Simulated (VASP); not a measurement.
A run of VASP 6.6.1 is set up as follows.

Contents of INCAR:

```
SYSTEM = AlAs
  PREC = Accurate
  ENCUT = 500
  EDIFF = 1E-6
  ISMEAR = -1
  SIGMA = 0.1
  LREAL = .FALSE.
  LASPH = .TRUE.
  NELM = 120
  ALGO = Normal
  ISIF = 2
  LWAVE = .FALSE.
  LCHARG = .FALSE.
  GGA = RE
  IVDW = 13
  NBANDS = 11
  GGA_COMPAT = .FALSE.
```

Contents of KPOINTS:

```
regular mesh
0
G
  8 8 8
  0 0 0
```

The input POSCAR:

```
AlAs
1.0
    0.0000000000      2.7726205221      2.7726205221
    2.7726205221      0.0000000000      2.7726205221
    2.7726205221      2.7726205221      0.0000000000
As Al
1 1
Direct
    0.2500000000      0.2500000000      0.2500000000
    0.0000000000      0.0000000000      0.0000000000
```

Potentials or basis: VASP PAW PBE potentials, release 64 (As, Al).

Run with:

```sh
$ cat potpaw_PBE.64/As/POTCAR potpaw_PBE.64/Al/POTCAR > POTCAR
$ mpirun -np 1 vasp_std > vasp.out
```

**Question.** What does it give for the pressure?

**Answer.** 4.6 GPa.

**Question.** What does it give for the band gap on the k mesh?

**Answer.** 1.37 eV, indirect (least direct gap 2.66 eV).

**Question.** Estimate the dispersion energy per atom.

**Answer.** -0.608 eV.

Caveat: the PAW data sets were made with another functional, which shifts forces and pressure a little. A k mesh can miss the band edges.

Time and hardware: the revPBE+D4 single point behind this (2 atoms in its input) took 24 s on one MPI rank of Intel Xeon 8259CL. The host was shared with other jobs, which can slow a run.
